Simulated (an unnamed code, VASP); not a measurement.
## Two plane-wave programs on GaN

```
Ga N
1.0
     3.20657    0.00000    0.00000
    -1.60329    2.77697    0.00000
     0.00000    0.00000   17.50000
Ga N
2 2
Direct
  0.33333 0.66667 0.25714
  0.66667 0.33333 0.49143
  0.66667 0.33333 0.25714
  0.33333 0.66667 0.49143
```

Alike in both runs: task single point; functional PBE; dispersion D3(BJ); k mesh 9 × 9 × 1; occupations gaussian, width 0.05 eV; no spin polarisation.

|  | VASP | unnamed code |
| --- | --- | --- |
| version | VASP 6.6.1 | unnamed code |
| potentials or method | VASP PAW PBE potentials, release 64 (Ga_d, N) | scalar-relativistic, plane waves, PAW |
| plane-wave cutoff (eV) | 520 | 420 |
| valence electrons in the cell | 36 | 36 |

|  | VASP | unnamed code | unnamed code less VASP |
| --- | --- | --- | --- |
| gap on the k mesh at the Fermi level (eV) | 1.93 | 1.93 | 0.000 |
| least direct gap on the mesh (eV) | 2.20 | 2.19 | -0.012 |
| rms of the force components (eV/Å) | 0.044 | 0.044 | +0.0002 |

Run times:

|  | VASP | unnamed code |
| --- | --- | --- |
| wall time | not given | 4.1 s |
| run on | 1 core | 1 thread |
| processor | Intel Xeon 8259CL | Arm Neoverse V2 |
| launch command | `mpirun -np 1 vasp_std > vasp.out` | `dft run input.yaml --threads 1 --pin off --max-ram 3072MiB --backend cpu --events-out ev --progress --plain --runs-dir out` |

Each run was timed once on a host shared with other jobs, which can slow it. A run may also have computed things that aren't shown. The unnamed code was a development build.
